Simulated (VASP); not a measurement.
# MgSi15C15 (a cell with a defect) in VASP: a series of runs

The runs below take MgSi15C15 (a cell with a defect) through single point, with LDA, PBE.

Everything below comes from runs of VASP 6.6.1. Logs are shortened: lines on timing, memory, paths and dates and some standing lists are left out, and cuts for length are marked.

## Step 1: The cell of the first run

The cell holds a defect, 31 atoms: a = 6.188 Å, b = 6.188 Å, c = 10.129 Å, α = 90.00°, β = 90.00°, γ = 120.00°.

## Step 2: Single point, LDA

Input file INCAR:

```
ALGO = Normal ; EDIFF = 1E-6
ENCUT = 520 ; GGA_COMPAT = F
ISIF = 2 ; ISMEAR = -1
LASPH = T ; LCHARG = F
LREAL = Auto ; LWAVE = F
NBANDS = 82 ; NELM = 120
PREC = Accurate ; SIGMA = 0.01
```

Input file KPOINTS:

```
Automatic mesh
0
Gamma
  1 1 1
  0.25 0.25 0.25
```

Input file POSCAR:

```
MgSi15C15
1.0
    6.1879230300      0.0000000600      0.0000000000
   -3.0939615600      5.3588985100      0.0000000000
    0.0000000000      0.0000000000     10.1287833600
Si Mg C
15 1 15
Direct
    0.3313374600      0.1718269900      0.9304615200
   -0.0128768400     -0.0301863500      0.6835936500
   -0.0041279400      0.0067267700      0.1860453900
    0.3400070800      0.6675463700      0.9357855500
    0.1296816300      0.8098259200      0.4432495700
    0.0157635000      0.4899308600      0.6890815700
    0.0021023800      0.4988588200      0.1909022000
    0.8338674500      0.1622777500      0.9363278400
    0.6930995800      0.3750264500      0.4438549000
    0.5032382900      0.0019730500      0.6851682500
    0.4871039800      0.0135176500      0.1838686200
    0.8415931800      0.6620589800      0.9425882600
    0.6102785000      0.8555822400      0.4169226400
    0.5396428900      0.5203503100      0.6798323000
    0.4923569700      0.5021664400      0.1852308800
    0.2038794200      0.2957527200      0.4533125900
    0.3378839900      0.1725593400      0.7384322500
    0.1657091800      0.3326744400      0.2464056400
   -0.0000614900     -0.0020630400     -0.0011101300
    0.3523812000      0.6669590900      0.7461852600
    0.1531502000      0.8349391600      0.2528002200
    0.0153915700      0.4895320400      0.5087280900
    0.0050893200      0.4958185700      0.0023387600
    0.8359696000      0.1522342800      0.7470695800
    0.6677617500      0.3492876400      0.2529055100
    0.4802458900      0.0279187300      0.5001435100
    0.4957524800      0.0051634000     -0.0044138300
    0.8545363300      0.6541319100      0.7607415000
    0.6505469600      0.8438919800      0.2387170100
    0.7729884200      0.7397262100      0.5152021800
    0.5048258200      0.5014831700     -0.0016704600
```

Potentials or basis: VASP PAW LDA potentials, release 64 (Si, Mg, C).

On the command line:

```sh
cat potpaw_LDA.64/Si/POTCAR potpaw_LDA.64/Mg/POTCAR potpaw_LDA.64/C/POTCAR > POTCAR
mpirun -np 1 vasp_std > vasp.out
```

OUTCAR:

```text
EDIFF = 1E-6
   ENCUT = 520
   ISIF = 2
   ISMEAR = -1
   LASPH = T
   LREAL = Auto
   NELM = 120
   PREC = Accurate

 ion  position               nearest neighbor table
   1  0.331  0.172  0.930-  27 1.89  31 1.90  19 1.91  17 1.95   4 3.04   8 3.05  11 3.07  10 3.09
                            12 3.10  12 3.10   2 3.11  15 3.13   8 3.14   4 3.15
   2  0.987  0.970  0.684-  28 1.87  24 1.90  17 1.97  30 2.19  14 2.78   5 2.93  16 2.93   6 3.06
                            10 3.10  10 3.10  12 3.10   1 3.11   6 3.13
   3  0.996  0.007  0.186-  18 1.85  21 1.89  19 1.90  29 1.93  11 3.02   7 3.03   8 3.05  15 3.07
                            12 3.08  15 3.12  13 3.13  16 3.14
   4  0.340  0.668  0.936-  31 1.88  27 1.91  23 1.92  20 1.92   1 3.04   6 3.05  15 3.05   8 3.06
                            12 3.07  10 3.11  12 3.12  11 3.13   8 3.13   1 3.15
   5  0.130  0.810  0.443-  22 1.86  21 1.93  26 1.98  30 2.15   9 2.70  16 2.81  13 2.86   2 2.93
                             6 3.04   7 3.06
   6  0.016  0.490  0.689-  22 1.83  28 1.89  20 1.90  24 1.90   5 3.04   9 3.04   4 3.05  14 3.05
                             8 3.06   2 3.06  10 3.10  10 3.10   2 3.13  16 3.15
   7  0.002  0.499  0.191-  18 1.85  25 1.90  21 1.91  23 1.91  15 3.02   3 3.03  12 3.06   5 3.06
                             9 3.06  11 3.10  11 3.10   8 3.15
   8  0.834  0.162  0.936-  19 1.88  23 1.91  27 1.91  24 1.92   3 3.05   1 3.05   4 3.06   6 3.06
                            12 3.07  10 3.10  12 3.12  11 3.12   4 3.13   1 3.14   7 3.15
   9  0.693  0.375  0.444-  22 1.87  25 1.94  26 1.96  30 2.18   5 2.70  16 2.82  14 2.88  13 3.00
                             6 3.04   7 3.06
  10  0.503  0.002  0.685-  17 1.88  26 1.89  24 1.89  20 1.90  13 3.04   1 3.09   6 3.10   6 3.10
                             2 3.10   2 3.10  14 3.10   8 3.10  14 3.10   4 3.11
  11  0.487  0.014  0.184-  29 1.87  27 1.91  21 1.92  25 1.93  13 2.80  15 3.01   3 3.02   1 3.07
                             7 3.10   7 3.10   8 3.12   4 3.13
  12  0.842  0.662  0.943-  28 1.85  23 1.87  19 1.89  31 1.89   7 3.06   4 3.07   8 3.07   3 3.08
                            15 3.09   1 3.10   2 3.10   1 3.10  14 3.12   8 3.12   4 3.12
  13  0.610  0.856  0.417-  30 1.80  29 1.83  26 1.83  11 2.80   5 2.86   9 3.00  15 3.04  10 3.04
                            16 3.12   3 3.13  16 3.32
  14  0.540  0.520  0.680-  28 1.88  20 1.92  17 1.96  30 2.18   2 2.78   9 2.88  16 2.94   6 3.05
                            10 3.10  10 3.10  12 3.12
  15  0.492  0.502  0.185-  18 1.86  25 1.89  31 1.89  29 1.91  11 3.01   7 3.02  13 3.04   4 3.05
                             3 3.07  12 3.09   3 3.12   1 3.13  16 3.15
  16  0.204  0.296  0.453-  22 2.12  18 2.13   5 2.81   9 2.82   2 2.93  14 2.94  13 3.12   3 3.14
                             6 3.15  15 3.15  13 3.32
  17  0.338  0.173  0.738-  10 1.88   1 1.95  14 1.96   2 1.97
  18  0.166  0.333  0.246-   3 1.85   7 1.85  15 1.86  16 2.13
  19  1.000  0.998  0.999-   8 1.88  12 1.89   3 1.90   1 1.91
  20  0.352  0.667  0.746-   6 1.90  10 1.90  14 1.92   4 1.92
  21  0.153  0.835  0.253-   3 1.89   7 1.91  11 1.92   5 1.93
  22  0.015  0.490  0.509-   6 1.83   5 1.86   9 1.87  16 2.12
  23  0.005  0.496  0.002-  12 1.87   8 1.91   7 1.91   4 1.92
  24  0.836  0.152  0.747-  10 1.89   2 1.90   6 1.90   8 1.92
  25  0.668  0.349  0.253-  15 1.89   7 1.90  11 1.93   9 1.94
  26  0.480  0.028  0.500-  13 1.83  10 1.89   9 1.96   5 1.98
  27  0.496  0.005  0.996-   1 1.89  11 1.91   4 1.91   8 1.91
  28  0.855  0.654  0.761-  12 1.85   2 1.87  14 1.88   6 1.89
  29  0.651  0.844  0.239-  13 1.83  11 1.87  15 1.91   3 1.93
  30  0.773  0.740  0.515-  13 1.80   5 2.15   9 2.18  14 2.18   2 2.19
  31  0.505  0.501  0.998-   4 1.88  12 1.89  15 1.89   1 1.90

  LATTYP: Found a hexagonal cell.
 ALAT       =     6.1879230300
 C/A-ratio  =     1.6368631786

  Lattice vectors:

 A1 = (   6.1879230300,   0.0000000600,   0.0000000000)
 A2 = (  -3.0939615600,   5.3588985100,   0.0000000000)
 A3 = (   0.0000000000,   0.0000000000,  10.1287833600)

Analysis of symmetry for initial positions (statically):
=====================================================================
 Subroutine PRICEL returns:
 Original cell was already a primitive cell.

 Routine SETGRP: Setting up the symmetry group for a
 hexagonal supercell.

 Subroutine GETGRP returns: Found  1 space group operations
 (whereof  1 operations were pure point group operations)
 out of a pool of 24 trial point group operations.

The static configuration has the point symmetry C_1 .

Analysis of symmetry for dynamics (positions and initial velocities):
=====================================================================
 Subroutine PRICEL returns:
 Original cell was already a primitive cell.

 Routine SETGRP: Setting up the symmetry group for a
 hexagonal supercell.

 Subroutine GETGRP returns: Found  1 space group operations
[... 102 lines left out ...]
    -0.000000002  0.186605511  0.000000000     0.000000000  1.000000000  0.000000000
     0.000000000  0.000000000  0.098728541     0.000000000  0.000000000  1.000000000

  Length of vectors
     0.186605511  0.186605511  0.098728541

  Shift w.r.t. Gamma in fractional coordinates (k-lattice)
     0.250000000  0.250000000  0.250000000

 Subroutine IBZKPT returns following result:
 ===========================================

 Found      6 irreducible k-points:

 Following reciprocal coordinates:
            Coordinates               Weight
  0.250000  0.250000  0.250000      2.000000
 -0.250000  0.500000  0.250000      2.000000
  0.500000  0.250000  0.250000      2.000000
 -0.250000 -0.250000  0.250000      2.000000
  0.250000  0.500000  0.250000      2.000000
  0.500000 -0.250000  0.250000      2.000000
   k-points           NKPTS =      6   k-points in BZ     NKDIM =      6   number of bands    NBANDS=     82
   number of dos      NEDOS =    301   number of ions     NIONS =     31
   total plane-waves  NPLWV = 184320
   dimension x,y,z NGX =    48 NGY =   48 NGZ =   80
   dimension x,y,z NGXF=    96 NGYF=   96 NGZF=  160
   ions per type =              15   1  15
   NGX,Y,Z   is equivalent  to a cutoff of  12.90, 12.90, 13.13 a.u.
   NGXF,Y,Z  is equivalent  to a cutoff of  25.79, 25.79, 26.26 a.u.
 SYSTEM =  unknown system
   PREC   = accura    normal or accurate (medium, high low for compatibility)
   ISTART =      0    job   : 0-new  1-cont  2-samecut
   ICHARG =      2    charge: 1-file 2-atom 10-const
   ISPIN  =      1    spin polarized calculation?
   LNONCOLLINEAR =      F non collinear calculations
   LSORBIT =      F    spin-orbit coupling
   LASPH  =      T    aspherical Exc in radial PAW
   ENCUT  =  520.0 eV  38.22 Ry    6.18 a.u.  11.51 11.51 18.83*2*pi/ulx,y,z
   NELM   =    120;   NELMIN=  2; NELMDL= -5     # of ELM steps
   EDIFF  = 0.1E-05   stopping-criterion for ELM
   LREAL  =      T    real-space projection
   EDIFFG = 0.1E-04   stopping-criterion for IOM
   NSW    =      0    number of steps for IOM
   IBRION =     -1    ionic relax: 0-MD 1-quasi-New 2-CG
   NFREE  =      0    steps in history (QN), initial steepest desc. (CG)
   ISIF   =      2    stress and relaxation
   ISYM   =      2    0-nonsym 1-usesym 2-fastsym
   POTIM  = 0.5000    time-step for ionic-motion
   TEBEG  =    0.0;   TEEND  =   0.0 temperature during run
   PSTRESS=    0.0 pullay stress
   NELECT =     122.0000    total number of electrons
   NUPDOWN=      -1.0000    fix difference up-down
   EMIN   =  10.00;   EMAX   =-10.00  energy-range for DOS
   EFERMI =   0.00;   METHOD = LEGACY
   ISMEAR =    -1;   SIGMA  =   0.01  broadening in eV -4-tet -1-fermi 0-gaus
   EFERMI_NEDOS =   21; number of points for ismear=-14 and -15
   IALGO  =     38    algorithm
   IMIX   =      4    mixing-type and parameters
     AMIX     =   0.40;   BMIX     =  1.00
     AMIX_MAG =   1.60;   BMIX_MAG =  1.00
  volume/ion in A,a.u.               =      10.83        73.12
  Fermi-wavevector in a.u.,A,eV,Ry     =   1.168070  2.207332 18.563619  1.364388
  Thomas-Fermi vector in A             =   2.304562
   LORBIT       =      0    0 simple, 1 ext, 2 COOP (PROOUT), +10 PAW based schemes
   GGA     = CA    functional components
   LHFCALC =     F    Hartree Fock is set to
   AEXX    =    0.0000 exact exchange contribution
   IVDW    =     0    specifies the selected vdW correction
   LEPSILON=     F    determine dielectric tensor
   LRPA    =     F    only Hartree local field effects (RPA)
 non-spin polarized calculation
  energy-cutoff  :      520.00
  volume of cell :      335.88
 maximum number of plane-waves:      9024
 NGX is ok and might be reduce to    48
   NGX = 23   NGY = 23   NGZ = 37

 number of electron     121.9999999 magnetization

 Free energy of the ion-electron system (eV)
  ---------------------------------------------------
  ext. energy  EPLUGINS =         0.00000000
  ---------------------------------------------------
  free energy    TOTEN  =      -247.91460404 eV

  energy without entropy =     -247.91460404  energy(sigma->0) =     -247.91460404

 E-fermi :   8.5371     XC(G=0): -11.3750

 val. band max:        8.3219790094   @ k =  -0.2500   0.5000   0.2500
 cond. band min:       8.7518627979   @ k =  -0.2500   0.5000   0.2500
 fundamental gap:      0.4298837884
 Fermi energy:         8.5371339120

 k-point     1 :       0.2500    0.2500    0.2500
  band No.  band energies     occupation
      1      -6.7943      2.00000
      2      -6.2144      2.00000
      3      -5.8849      2.00000
      4      -5.6305      2.00000
      5      -5.3061      2.00000
      6      -5.0748      2.00000
[... 445 lines left out ...]
     72      12.5899      0.00000
     73      12.7511      0.00000
 [bands above 73 left out]

------------------------ aborting loop because EDIFF is reached ----------------------------------------

  FORCE on cell =-STRESS in cart. coord.  units (eV):
  Direction    XX          YY          ZZ          XY          YZ          ZX
  --------------------------------------------------------------------------------------
  -------------------------------------------------------------------------------------
  Total      -16.1915842    -22.6773638     -7.0138241     -5.9494660     -3.3506007      7.1151605
  in kB      -77.2364322   -108.1746328    -33.4570569    -28.3798992    -15.9828985     33.9404475
  external PRESSURE =     -72.9560406 kB  Pullay stress =       0.0000000 kB

 VOLUME and BASIS-vectors are now :
 -----------------------------------------------------------------------------
  energy-cutoff  :      520.00
  volume of cell :      335.88
      direct lattice vectors                 reciprocal lattice vectors
     6.187923030  0.000000060  0.000000000     0.161605112  0.093302757  0.000000000
    -3.093961560  5.358898510  0.000000000    -0.000000002  0.186605511  0.000000000
     0.000000000  0.000000000 10.128783360     0.000000000  0.000000000  0.098728541

 POSITION                                       TOTAL-FORCE (eV/Angst)
 -----------------------------------------------------------------------------------
      1.51866      0.92080      9.42444        -0.060266      0.024329      0.170871
      3.10768      5.19713      6.92397         0.077304     -0.204962      0.188701
      6.14157      0.03605      1.88441        -0.170087      0.127936      0.067472
      0.03857      3.57731      9.47837        -0.046485      0.014848      0.062700
     -1.70311      4.33977      4.48958         0.672946     -0.529949      0.161314
     -1.41828      2.62549      6.97956        -0.022815     -0.022436     -0.205918
[... 23 lines left out ...]
      2.49451      3.96412      5.21837        -0.248317      0.121179     -0.062734
      1.57225      2.68740     10.11186         0.014571     -0.030761     -0.030483
 -----------------------------------------------------------------------------------
    total drift:                               -0.024355     -0.024212      0.010111

  FREE ENERGIE OF THE ION-ELECTRON SYSTEM (eV)
  ---------------------------------------------------
  free  energy   TOTEN  =      -247.9146040378 eV

  energy  without entropy=     -247.9146040377  energy(sigma->0) =     -247.91460404
```

It took 5 min on 1 thread of Intel Xeon 8481C, shared host; peak memory 0.39 GiB.

What came out:

- Free energy: -247.9146 eV
- Pressure: -7.3 GPa
- Largest force: 0.895 eV/Å
- Band gap on the k mesh: 0.43 eV

Forces in eV/Å, atoms in the order of the input:
```
Si  -0.060  0.024  0.171
Si   0.077 -0.205  0.189
Si  -0.170  0.128  0.067
Si  -0.046  0.015  0.063
Si   0.673 -0.530  0.161
Si  -0.023 -0.022 -0.206
Si   0.028  0.025 -0.051
Si  -0.069  0.029  0.058
Si   0.798 -0.398  0.071
Si   0.047 -0.099 -0.169
Si   0.067  0.032  0.041
Si  -0.126  0.023 -0.062
Si   0.104  0.162 -0.007
Si   0.195  0.129  0.375
Si  -0.220  0.004  0.010
Mg  -0.490  0.285 -0.345
C   -0.189 -0.125 -0.013
C    0.281 -0.089 -0.089
C    0.110 -0.030 -0.056
C   -0.174  0.131 -0.062
C    0.036 -0.036 -0.009
C   -0.372  0.205 -0.123
C    0.101  0.043 -0.049
C   -0.095  0.273 -0.064
C   -0.082 -0.155 -0.016
C   -0.199  0.000  0.027
C    0.043 -0.008 -0.002
C   -0.208 -0.005  0.161
C    0.194  0.101  0.020
C   -0.248  0.121 -0.063
C    0.015 -0.031 -0.030
```

Levels at points of the mesh, in eV from the valence-band top:
```tsv
k point	band 58	band 59	band 60	band 61	band 62	band 63	band 64	band 65
(0.25, 0.25, 0.25)	-1.69	-1.35	-0.81	-0.12	1.16	1.47	1.68	2.72
```

Caveat: the k points lie up to 0.59 Å⁻¹ apart.

## Step 3: Single point, PBE

Input file INCAR:

```
PREC = Accurate ; ENCUT = 520
EDIFF = 1E-6 ; ISMEAR = -1
SIGMA = 0.01 ; LREAL = Auto
LASPH = T ; NELM = 120
ALGO = Normal ; ISIF = 2
LWAVE = F ; LCHARG = F
GGA = PE ; NBANDS = 82
GGA_COMPAT = F
```

KPOINTS is that of step 2.

Input file POSCAR:

```
MgSi15C15
1.0
    6.1879230300      0.0000000600      0.0000000000
   -3.0939615600      5.3588985100      0.0000000000
    0.0000000000      0.0000000000     10.1287833600
Si Mg C
15 1 15
Direct
    0.3348619189      0.1670210731      0.9367446872
   -0.0055409979     -0.0075263601      0.6858023075
    0.0066757809      0.0086637206      0.1855248487
    0.3350306837      0.6639539773      0.9373067488
    0.1546355459      0.8290655220      0.4372860829
   -0.0010705876      0.4963876429      0.6867171261
    0.0062446730      0.5016631673      0.1878234465
    0.8355272095      0.1657069915      0.9370253724
    0.6836431618      0.3367023943      0.4382402942
    0.5014627545     -0.0030314122      0.6876343143
    0.4963596913      0.0027238751      0.1876514614
    0.8351316959      0.6650844279      0.9364536354
    0.6926521945      0.8769522225      0.4315577542
    0.5064404862      0.4976722296      0.6882972764
    0.4973523535      0.5004558241      0.1852848396
    0.2091100651      0.3496446115      0.4452165517
    0.3332297627      0.1617108401      0.7463793756
    0.1709408190      0.3380638738      0.2400297167
    0.0007203522     -0.0018214564     -0.0019410031
    0.3342754739      0.6611032049      0.7476975991
    0.1643258211      0.8358799820      0.2499235999
   -0.0043255517      0.5103462951      0.5060372819
   -0.0000860616      0.5003770822     -0.0009705016
    0.8339482338      0.1624294523      0.7498177945
    0.6684565825      0.3406337994      0.2509156243
    0.4924883076     -0.0008449553      0.5011167501
    0.5007031759     -0.0001345482     -0.0001067256
    0.8350719410      0.6626025746      0.7510861601
    0.6660848082      0.8368751436      0.2477971846
    0.9851862218      0.9758119007      0.5055820446
    0.5046748395      0.5013375351     -0.0015591211
```

Potentials or basis: VASP PAW PBE potentials, release 64 (Si, Mg, C).

On the command line:

```sh
cat potpaw_PBE.64/Si/POTCAR potpaw_PBE.64/Mg/POTCAR potpaw_PBE.64/C/POTCAR > POTCAR
mpirun -np 1 vasp_std > vasp.out
```

It took 4.3 min on 1 thread of Intel Xeon (Emerald Rapids), shared host; peak memory 0.49 GiB.

Results (log left out):

```yaml
Free_energy: -228.5451 eV
Pressure: 1.3 GPa
Largest_force: 0.514 eV/Å
Band_gap_on_the_k_mesh: 1.46 eV
```

Forces on the atoms (eV/Å):
```
Si  -0.059  0.028 -0.142
Si   0.196  0.129  0.271
Si  -0.108 -0.020  0.019
Si  -0.093  0.048  0.010
Si   0.493 -0.148 -0.007
Si   0.065 -0.052 -0.057
Si  -0.150  0.106 -0.123
Si  -0.111  0.063 -0.003
Si   0.094 -0.163  0.153
Si   0.032 -0.080 -0.120
Si  -0.027  0.059  0.034
Si  -0.117  0.084  0.080
Si  -0.414 -0.173 -0.232
Si   0.064 -0.123 -0.086
Si  -0.066  0.087  0.024
Mg   0.008  0.190 -0.021
C   -0.215  0.012  0.213
C    0.218 -0.085 -0.046
C    0.023 -0.070  0.030
C   -0.068  0.230 -0.065
C    0.128 -0.065 -0.027
C   -0.384 -0.051 -0.132
C    0.124 -0.064  0.023
C   -0.159  0.092  0.006
C    0.054 -0.201 -0.007
C    0.064  0.066 -0.037
C    0.048 -0.011  0.001
C   -0.101  0.041 -0.055
C    0.238  0.010  0.161
C    0.179  0.116  0.111
C    0.042 -0.053  0.024
```

Stress tensor (GPa, compression positive):
```
-0.37 -1.43 -0.16
-1.43  0.14 -0.98
-0.16 -0.98  4.04
```

Levels at points of the mesh, in eV from the valence-band top:
```tsv
k point	band 57	band 58	band 59	band 60	band 61	band 62	band 63	band 64	band 65	band 66
(0.25, 0.25, 0.25)	-1.28	-1.04	-0.55	-0.39	-0.02	1.79	2.43	3.37	3.82	4.05
```

Caveat: the k points lie up to 0.59 Å⁻¹ apart.
